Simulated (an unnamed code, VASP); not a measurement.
**Al2InAs3 in VASP and in the unnamed code**

```
Al In As
1.0
    -1.96295    1.96295    8.32807
     1.96295   -1.96295    8.32807
     1.96295    1.96295   -8.32807
Al In As
2 1 3
Direct
  0.83333 0.83333 0.00000
  0.16667 0.16667 0.00000
  0.50000 0.50000 0.00000
  0.41667 0.91667 0.50000
  0.08333 0.58333 0.50000
  0.75000 0.25000 0.50000
```

Alike in both runs: task relaxation of cell and atoms; functional PBE; k mesh 6 × 6 × 6; occupations gaussian, width 0.1 eV; no spin polarisation.

```csv
,VASP,unnamed code
version,VASP 6.6.1,unnamed code
potentials or method,"VASP PAW PBE potentials, release 64 (Al, In_d, As)","scalar-relativistic, plane waves, PAW"
plane-wave cutoff (eV),600,420
valence electrons in the cell,34,64
```

|  | VASP | unnamed code | unnamed code less VASP |
| --- | --- | --- | --- |
| gap on the k mesh at the Fermi level, each at its own relaxed structure (eV) | 0.84 | 0.85 | +0.017 |
| relaxed volume (Å³/atom) | 25.38 | 25.30 | -0.071 |
| relaxed length of the cell vector where the two differ most in proportion (Å) | 9.299 | 9.288 | -0.0107 |

VASP's potentials hold 34 valence electrons a cell and the unnamed code's 64, so a difference there can come from the potentials and not from the codes.

Noted on VASP's run: the volume moved by over 15 %.

How long it took:

|  | VASP | unnamed code |
| --- | --- | --- |
| wall time | not given | 29 s |
| run on | 1 core | 1 thread |
| processor | AMD EPYC 9R45 (Zen 5) | AMD EPYC 9R45 (Zen 5) |
| launch command | `mpirun -np 1 vasp_std > vasp.out` | `dft run input.yaml --threads 1 --pin off --max-ram 2560MiB --backend cpu --events-out ev --progress --plain --runs-dir out` |

Each run was timed once on a host shared with other jobs, which can slow it. The unnamed code's time covers its whole relaxation, of 5 steps. The unnamed code was a development build. These times show the scale of the cost.
